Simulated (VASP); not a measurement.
# B (P6/mmm) in VASP: further runs

B is run at these levels: PBE; tasks: single point, relaxation of cell and atoms.

All numbers are computed with VASP 6.6.1; they aren't measurements. Logs are shortened: lines on timing, memory, paths and dates and some standing lists are left out, and cuts for length are marked.

## (1) The cell of the first run

The structure is hexagonal, space group P6/mmm (No. 191). The conventional cell has a = 2.863 Å, b = 2.863 Å, c = 2.826 Å, α = 90.00°, β = 90.00°, γ = 120.00°. B (site symmetry 6/mmm) has 20 B at 2.17 to 2.86 Å within 2.9 Å. B (site symmetry -6m2) has 9 B at 1.65 to 2.17 Å within 2.2 Å.

This isn't the form of B at room conditions, which is rhombohedral.

## (2) Single point, PBE

File INCAR:

```
SYSTEM = B
PREC = Accurate
ENCUT = 520
EDIFF = 1E-6
ISMEAR = -1
SIGMA = 0.1
LREAL = .FALSE.
LASPH = .TRUE.
NELM = 80
ALGO = Normal
ISIF = 2
LWAVE = .FALSE.
LCHARG = .FALSE.
GGA = PE
NBANDS = 12
```

File KPOINTS:

```
Automatic mesh
0
G
  17 17 15
  0 0 0
```

File POSCAR:

```
B
1.0
    2.8628080478      0.0000000000      0.0000000000
   -1.4314040239      2.4792644955      0.0000000000
    0.0000000000      0.0000000000      2.8258455329
B
3
Direct
    0.0000000000      0.0000000000      0.0000000000
    0.3333333333      0.6666666667      0.5000000000
    0.6666666667      0.3333333333      0.5000000000
```

Potentials or basis: VASP PAW PBE potentials, release 64 (B).

The run is started by

```bash
cat potpaw_PBE.64/B/POTCAR > POTCAR
mpirun -np 1 vasp_std > vasp.out
```

OUTCAR:

```text
SYSTEM = B
   PREC = Accurate
   ENCUT = 520
   EDIFF = 1E-6
   ISMEAR = -1
   LREAL = .FALSE.
   LASPH = .TRUE.
   NELM = 80
   ISIF = 2
   GGA = PE

 ion  position               nearest neighbor table
   1  0.000  0.000  0.000-
   2  0.333  0.667  0.500-   3 1.65   3 1.65   3 1.65
   3  0.667  0.333  0.500-   2 1.65   2 1.65   2 1.65

  LATTYP: Found a hexagonal cell.
 ALAT       =     2.8628080478
 C/A-ratio  =     0.9870887205

  Lattice vectors:

 A1 = (   2.8628080478,   0.0000000000,   0.0000000000)
 A2 = (  -1.4314040239,   2.4792644955,   0.0000000000)
 A3 = (   0.0000000000,   0.0000000000,   2.8258455329)

Analysis of symmetry for initial positions (statically):
=====================================================================
 Subroutine PRICEL returns:
 Original cell was already a primitive cell.

 Routine SETGRP: Setting up the symmetry group for a
 hexagonal supercell.

 Subroutine GETGRP returns: Found 24 space group operations
 (whereof 24 operations were pure point group operations)
 out of a pool of 24 trial point group operations.

The static configuration has the point symmetry D_6h.

Analysis of symmetry for dynamics (positions and initial velocities):
=====================================================================
 Subroutine PRICEL returns:
 Original cell was already a primitive cell.

 Routine SETGRP: Setting up the symmetry group for a
 hexagonal supercell.

 Subroutine GETGRP returns: Found 24 space group operations
 (whereof 24 operations were pure point group operations)
 out of a pool of 24 trial point group operations.

The dynamic configuration has the point symmetry D_6h.

 Subroutine INISYM returns: Found 24 space group operations
 (whereof 24 operations are pure point group operations),
 and found     1 'primitive' translations

----------------------------------------------------------------------------------------

                                     Primitive cell

  volume of cell :      20.0569

  direct lattice vectors                    reciprocal lattice vectors
     2.862808048  0.000000000  0.000000000     0.349307387  0.201672714  0.000000000
    -1.431404024  2.479264495  0.000000000     0.000000000  0.403345428  0.000000000
     0.000000000  0.000000000  2.825845533     0.000000000  0.000000000  0.353876384

  length of vectors
     2.862808048  2.862808048  2.825845533     0.403345428  0.403345428  0.353876384

  position of ions in fractional coordinates (direct lattice)
     0.000000000  0.000000000  0.000000000
     0.333333333  0.666666667  0.500000000
     0.666666667  0.333333333  0.500000000

  ion indices of the primitive-cell ions
   primitive index   ion index
                 1           1
                 2           2
                 3           3

----------------------------------------------------------------------------------------

 KPOINTS: Automatic mesh

Automatic generation of k-mesh.
 Grid dimensions read from file:
 generate k-points for:   17   17   15

 Generating k-lattice:

  Cartesian coordinates                     Fractional coordinates (reciprocal lattice)
     0.020547493  0.011863101  0.000000000     0.058823529  0.000000000  0.000000000
     0.000000000  0.023726202  0.000000000     0.000000000  0.058823529  0.000000000
     0.000000000  0.000000000  0.023591759     0.000000000  0.000000000  0.066666667

  Length of vectors
     0.023726202  0.023726202  0.023591759

  Shift w.r.t. Gamma in fractional coordinates (k-lattice)
     0.000000000  0.000000000  0.000000000

 Subroutine IBZKPT returns following result:
 ===========================================

 Found    264 irreducible k-points:

 Following reciprocal coordinates:
            Coordinates               Weight
  0.000000  0.000000  0.000000      1.000000
  0.058824  0.000000  0.000000      6.000000
  0.117647  0.000000  0.000000      6.000000
  0.176471  0.000000  0.000000      6.000000
  0.235294  0.000000  0.000000      6.000000
  0.294118  0.000000  0.000000      6.000000
[... 16 lines left out ...]
  0.411765  0.117647  0.000000     12.000000
  0.176471  0.176471  0.000000      6.000000
 [... further k-points ...]
   k-points           NKPTS =    264   k-points in BZ     NKDIM =    264   number of bands    NBANDS=     12
   number of dos      NEDOS =    301   number of ions     NIONS =      3
   total plane-waves  NPLWV =  13824
   dimension x,y,z NGX =    24 NGY =   24 NGZ =   24
   dimension x,y,z NGXF=    48 NGYF=   48 NGZF=   48
   ions per type =               3
   NGX,Y,Z   is equivalent  to a cutoff of  13.94, 13.94, 14.12 a.u.
   NGXF,Y,Z  is equivalent  to a cutoff of  27.87, 27.87, 28.24 a.u.
 SYSTEM =  B
   PREC   = accura    normal or accurate (medium, high low for compatibility)
   ISTART =      0    job   : 0-new  1-cont  2-samecut
   ICHARG =      2    charge: 1-file 2-atom 10-const
   ISPIN  =      1    spin polarized calculation?
   LNONCOLLINEAR =      F non collinear calculations
   LSORBIT =      F    spin-orbit coupling
   LASPH  =      T    aspherical Exc in radial PAW
   ENCUT  =  520.0 eV  38.22 Ry    6.18 a.u.   5.32  5.32  5.25*2*pi/ulx,y,z
   NELM   =     80;   NELMIN=  2; NELMDL= -5     # of ELM steps
   EDIFF  = 0.1E-05   stopping-criterion for ELM
   LREAL  =      F    real-space projection
[... 7 lines left out ...]
   TEBEG  =    0.0;   TEEND  =   0.0 temperature during run
   PSTRESS=    0.0 pullay stress
   NELECT =       9.0000    total number of electrons
   NUPDOWN=      -1.0000    fix difference up-down
   EMIN   =  10.00;   EMAX   =-10.00  energy-range for DOS
   EFERMI =   0.00;   METHOD = LEGACY
   ISMEAR =    -1;   SIGMA  =   0.10  broadening in eV -4-tet -1-fermi 0-gaus
   EFERMI_NEDOS =   21; number of points for ismear=-14 and -15
   IALGO  =     38    algorithm
   IMIX   =      4    mixing-type and parameters
     AMIX     =   0.40;   BMIX     =  1.00
     AMIX_MAG =   1.60;   BMIX_MAG =  1.00
  volume/ion in A,a.u.               =       6.69        45.12
  Fermi-wavevector in a.u.,A,eV,Ry     =   1.253337  2.368463 21.372758  1.570853
  Thomas-Fermi vector in A             =   2.387195
   LORBIT       =      0    0 simple, 1 ext, 2 COOP (PROOUT), +10 PAW based schemes
   GGA     = PE    functional components
[... 5 lines left out ...]
 non-spin polarized calculation
  energy-cutoff  :      520.00
  volume of cell :       20.06
 maximum number of plane-waves:       556
 NGX is ok and might be reduce to    24
   NGX = 11   NGY = 11   NGZ = 11

 number of electron       9.0000000 magnetization

 Free energy of the ion-electron system (eV)
  ---------------------------------------------------
  ext. energy  EPLUGINS =         0.00000000
  ---------------------------------------------------
  free energy    TOTEN  =       -17.05583706 eV

  energy without entropy =      -17.04140588  energy(sigma->0) =      -17.04862147

 E-fermi :   8.1365     XC(G=0): -12.3357

 val. band max:        8.1036887029   @ k =   0.3529   0.1765   0.3333
 cond. band min:       8.1449021321   @ k =   0.4706   0.0000   0.0667
 fundamental gap:      0.0412134292
 Fermi energy:         8.1364672888

 k-point     1 :       0.0000    0.0000    0.0000
  band No.  band energies     occupation
      1      -8.7962      2.00000
      2       3.8830      2.00000
      3       7.0795      1.99995
      4       7.0795      1.99995
      5       9.0225      0.00028
      6       9.0225      0.00028
      7      10.3287      0.00000
      8      17.6995      0.00000
      9      17.7084      0.00000
     10      19.0438      0.00000
     11      20.4250      0.00000
     12      21.9111      0.00000

 k-point     2 :       0.0588    0.0000    0.0000
  band No.  band energies     occupation
      1      -8.7294      2.00000
      2       3.9617      2.00000
      3       6.4089      2.00000
      4       6.5749      2.00000
      5       9.3519      0.00001
      6       9.6173      0.00000
      7      10.3736      0.00000
      8      17.8028      0.00000
      9      17.9924      0.00000
     10      18.8569      0.00000
     11      20.1980      0.00000
     12      21.8494      0.00000

 k-point     3 :       0.1176    0.0000    0.0000
  band No.  band energies     occupation
      1      -8.5291      2.00000
      2       4.1977      2.00000
      3       5.0801      2.00000
      4       5.7175      2.00000
      5       9.7290      0.00000
      6      10.5189      0.00000
      7      10.7313      0.00000
      8      17.9946      0.00000
      9      18.2994      0.00000
     10      18.7113      0.00000
     11      19.5926      0.00000
     12      21.7206      0.00000

 k-point     4 :       0.1765    0.0000    0.0000
  band No.  band energies     occupation
      1      -8.1955      2.00000
      2       3.5727      2.00000
      3       4.5903      2.00000
      4       4.8926      2.00000
      5       9.8746      0.00000
      6      10.7638      0.00000
      7      11.9338      0.00000
      8      17.3320      0.00000
      9      17.9190      0.00000
     10      18.8717      0.00000
     11      19.5980      0.00000
     12      21.6364      0.00000

 k-point     5 :       0.2353    0.0000    0.0000
  band No.  band energies     occupation
      1      -7.7293      2.00000
      2       2.0355      2.00000
      3       4.1755      2.00000
      4       5.1381      2.00000
      5       9.8720      0.00000
      6      11.0845      0.00000
      7      13.0688      0.00000
      8      16.0041      0.00000
      9      17.3920      0.00000
     10      18.2567      0.00000
     11      20.6037      0.00000
     12      21.7386      0.00000
[... 228 lines left out ...]
      1      -6.2063      2.00000
      2      -0.7254      2.00000
      3       1.9639      2.00000
      4       6.9202      1.99999
      5      10.7265      0.00000
      6      12.2197      0.00000
      7      13.1661      0.00000
      8      14.4488      0.00000
      9      16.0426      0.00000
     10      16.2174      0.00000
     11      20.5083      0.00000
     12      25.5460      0.00000

 k-point    22 :       0.3529    0.1176    0.0000
  band No.  band energies     occupation
      1      -5.3534      2.00000
      2      -2.0404      2.00000
      3       1.6838      2.00000
      4       7.9110      1.81007
      5      10.6937      0.00000
      6      11.7144      0.00000
      7      12.6886      0.00000
      8      14.8235      0.00000
      9      15.3256      0.00000
     10      15.9444      0.00000
     11      21.6233      0.00000
     12      26.5715      0.00000

 k-point    23 :       0.4118    0.1176    0.0000
  band No.  band energies     occupation
      1      -4.3871      2.00000
      2      -3.2409      2.00000
      3       1.5429      2.00000
      4       9.0186      0.00030
      5      10.3671      0.00000
      6      10.6705      0.00000
      7      13.1093      0.00000
      8      14.6240      0.00000
      9      15.1269      0.00000
     10      15.8083      0.00000
     11      22.6995      0.00000
     12      26.8059      0.00000

 k-point    24 :       0.1765    0.1765    0.0000
  band No.  band energies     occupation
      1      -6.9993      2.00000
      2       1.5428      2.00000
      3       1.5505      2.00000
      4       5.9941      2.00000
      5      11.0047      0.00000
      6      12.0895      0.00000
      7      13.2896      0.00000
      8      15.2685      0.00000
      9      16.0705      0.00000
     10      17.2061      0.00000
     11      19.0518      0.00000
     12      24.8855      0.00000

 [... further k-points ...]

------------------------ aborting loop because EDIFF is reached ----------------------------------------

  FORCE on cell =-STRESS in cart. coord.  units (eV):
  Direction    XX          YY          ZZ          XY          YZ          ZX
  --------------------------------------------------------------------------------------
  -------------------------------------------------------------------------------------
  Total        0.0001625      0.0001625      0.0050174      0.0000000     -0.0000000     -0.0000000
  in kB        0.0129844      0.0129844      0.4007998      0.0000000     -0.0000000     -0.0000000
  external PRESSURE =       0.1422562 kB  Pullay stress =       0.0000000 kB

 VOLUME and BASIS-vectors are now :
 -----------------------------------------------------------------------------
  energy-cutoff  :      520.00
  volume of cell :       20.06
      direct lattice vectors                 reciprocal lattice vectors
     2.862808048  0.000000000  0.000000000     0.349307387  0.201672714  0.000000000
    -1.431404024  2.479264495  0.000000000     0.000000000  0.403345428  0.000000000
     0.000000000  0.000000000  2.825845533     0.000000000  0.000000000  0.353876384

 POSITION                                       TOTAL-FORCE (eV/Angst)
 -----------------------------------------------------------------------------------
      0.00000      0.00000      0.00000         0.000000      0.000000      0.000000
     -0.00000      1.65284      1.41292        -0.000000      0.000000      0.000000
      1.43140      0.82642      1.41292         0.000000     -0.000000      0.000000
 -----------------------------------------------------------------------------------
    total drift:                                0.000000     -0.000000      0.000000

  FREE ENERGIE OF THE ION-ELECTRON SYSTEM (eV)
  ---------------------------------------------------
  free  energy   TOTEN  =       -17.0558370570 eV

  energy  without entropy=      -17.0414058842  energy(sigma->0) =      -17.04862147
```

Wall time 64 s (1 thread of Intel Xeon 8259CL, shared host); peak memory 0.17 GiB.

Results:

- Free energy: -17.0558 eV
- Pressure: 0.0 GPa
- Band gap on the k mesh: zero (an odd number of electrons rules out a gap without spin polarisation)

Levels at points of the mesh, in eV from the Fermi level:
```
           k point  band 2  band 3  band 4  band 5  band 6  band 7
(0.00, 0.00, 0.00)   -4.25   -1.06   -1.06    0.89    0.89    2.19
```

## (3) Relaxation of cell and atoms, PBE

This run uses another cell than the first one, of 6.55 Å³/atom.

File INCAR:

```
SYSTEM = B
PREC = Accurate ; ENCUT = 600
EDIFF = 1E-6 ; ISMEAR = -1
SIGMA = 0.1 ; LREAL = .False.
LASPH = .True. ; NELM = 100
ALGO = Normal ; ISIF = 3
LWAVE = .False. ; LCHARG = .False.
GGA = PE ; IBRION = 2
NSW = 80 ; EDIFFG = -0.01
```

File KPOINTS:

```
Automatic mesh
0
Gamma
  11 11 15
  0 0 0
```

File POSCAR:

```
B
1.0
    3.3333482670      0.0000000000      0.0000000000
   -1.6666741335      2.8867642789      0.0000000000
    0.0000000000      0.0000000000      2.0433424877
B
3
Direct
    0.0000000000      0.0000000000      0.0000000000
    0.3333333333      0.6666666667      0.5000000000
    0.6666666667      0.3333333333      0.5000000000
```

Potentials or basis: VASP PAW PBE potentials, release 64 (B).

The run is started by

```bash
cat potpaw_PBE.64/B/POTCAR > POTCAR
mpirun -np 1 vasp_std > vasp.out
```

It took 6.6 min on 1 thread of Intel Xeon 8259CL, shared host; peak memory 0.14 GiB.

Results (log left out):

```
Free energy                           : -17.0591 eV
Relaxed volume                        : 6.68 Å³/atom
Relaxed cell                          : a = 2.863 Å, b = 2.863 Å, c = 2.824 Å, α = 90.00°, β = 90.00°, γ = 120.00°
Space group after relaxing (to 0.1 Å) : P6/mmm (No. 191)
Energy gained by relaxing             : 603.8 meV/atom
Ionic steps                           : 31
Pressure after relaxing               : 0.0 GPa
Band gap on the k mesh                : zero (an odd number of electrons rules out a gap without spin polarisation)
```

The path:
```
step  energy change (eV)  largest force (eV/Å)  pressure (GPa)  volume (Å³)
   1              0.0000                0.0000          -13.03        19.66
   2             -0.0525                0.0000            3.57        18.18
   3             -0.0550                0.0000            0.34        18.43
   4             -0.0567                0.0000            0.35        18.43
   5             -0.0601                0.0000            0.82        18.46
   6             -0.0785                0.0000            2.70        18.49
   7             -0.2506                0.0000            6.51        18.50
   8             -0.8971                0.0000           14.39        18.29
   9             -0.6953                0.0000           64.12        17.14
  10             -1.5733                0.0000           26.30        17.93
  11             -1.5220                0.0000           39.05        17.64
  12             -1.5997                0.0000           33.01        17.77
  13             -1.5998                0.0000           33.03        17.78
  14             -1.6000                0.0000           33.08        17.78
  15             -1.6002                0.0000           33.17        17.78
  16             -1.6005                0.0000           33.15        17.78
  17             -1.6013                0.0000           33.08        17.79
  18             -1.6028                0.0000           32.94        17.80
  19             -1.6059                0.0000           32.64        17.81
  20             -1.6121                0.0000           32.06        17.84
  21             -1.6241                0.0000           30.91        17.90
  22             -1.6468                0.0000           28.66        18.03
  23             -1.6875                0.0000           24.32        18.27
  24             -1.7506                0.0000           16.26        18.78
  25             -1.8091                0.0000            2.41        19.81
  26             -1.8108                0.0000            0.03        20.02
  27             -1.8108                0.0000           -0.49        20.06
  28             -1.8110                0.0000           -0.45        20.07
  29             -1.8112                0.0000           -0.37        20.08
  30             -1.8112                0.0000           -0.26        20.07
  31             -1.8113                0.0000            0.03        20.04
```

Final structure:
```cif
data_structure
_symmetry_space_group_name_H-M 'P 1'
_symmetry_Int_Tables_number 1
_cell_length_a 2.8628
_cell_length_b 2.8628
_cell_length_c 2.8241
_cell_angle_alpha 90.000
_cell_angle_beta 90.000
_cell_angle_gamma 120.000
_cell_volume 20.04
loop_
_atom_site_label
_atom_site_type_symbol
_atom_site_fract_x
_atom_site_fract_y
_atom_site_fract_z
_atom_site_occupancy
B1 B 0.00000 0.00000 0.00000 1
B2 B 0.33333 0.66667 0.50000 1
B3 B 0.66667 0.33333 0.50000 1
```

Levels at points of the mesh, in eV from the Fermi level:
```
           k point  band 1  band 2  band 3  band 4  band 5  band 6  band 7  band 8
(0.00, 0.00, 0.00)  -16.98   -4.29   -1.11   -1.11    0.83    0.83    2.16    9.52
```

Caveat: a cell axis changed by over 15 % at a fixed basis, so the end point is rough.
